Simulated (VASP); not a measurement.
Set up this calculation in VASP 6.6.1, as the native input.

| Quantity | Value |
| --- | --- |
| Task | relaxation of cell and atoms |
| Functional | PBE |
| Dispersion | D3(BJ) |
| Potentials or basis | VASP PAW PBE potentials, release 64 (Ag, Cl) |
| Cutoff | 500 eV |
| k mesh | 8 × 8 × 8 |
| Occupations | gaussian, width 0.02 eV |
| Spin | no spin polarisation |
| Dipole correction | no |
| Further INCAR settings | ALGO = Normal; EDIFF = 1e-07; IBRION = 2; EDIFFG = -0.002; NSW = 100; ISIF = 3 |

The structure of AgCl lies in POSCAR:

```
AgCl
1.0
    0.0000000000      2.7350000000      2.7350000000
    2.7350000000      0.0000000000      2.7350000000
    2.7350000000      2.7350000000      0.0000000000
Ag Cl
1 1
Direct
    0.0000000000      0.0000000000      0.0000000000
    0.5000000000      0.5000000000      0.5000000000
```

These files were run (other wordings do the same):

INCAR

```
ALGO = Normal ; EDIFF = 1E-7
EDIFFG = -0.002 ; ENCUT = 500
GGA = PE ; GGA_COMPAT = False
IBRION = 2 ; ISIF = 3
ISMEAR = 0 ; IVDW = 12
LASPH = True ; LCHARG = False
LREAL = False ; LWAVE = False
NELM = 120 ; NELMIN = 4
NSW = 100 ; PREC = Accurate
SIGMA = 0.02
```

KPOINTS

```
k-points
0
Gamma
  8 8 8
```

Potentials or basis: VASP PAW PBE potentials, release 64 (Ag, Cl).

Command:

```console
$ cat potpaw_PBE.64/Ag/POTCAR potpaw_PBE.64/Cl/POTCAR > POTCAR
$ mpirun -np 1 vasp_std > vasp.out
```

It gave:

* Relaxed volume: 20.86 Å³/atom
* Relaxed cell: a = 3.893 Å, b = 3.893 Å, c = 3.893 Å, α = 60.00°, β = 60.00°, γ = 60.00°
* Space group after relaxing (to 0.1 Å): Fm-3m (No. 225)
* Energy gained by relaxing: 1.3 meV/atom
* Ionic steps: 3
* Pressure after relaxing: 0.0 GPa
* Band gap on the k mesh: 0.90 eV (least direct gap 3.25 eV)
* Dispersion energy per atom: -0.339 eV

Wall time 36 s on 1 thread of Intel Xeon 8481C (shared host), peak memory 0.17 GiB.
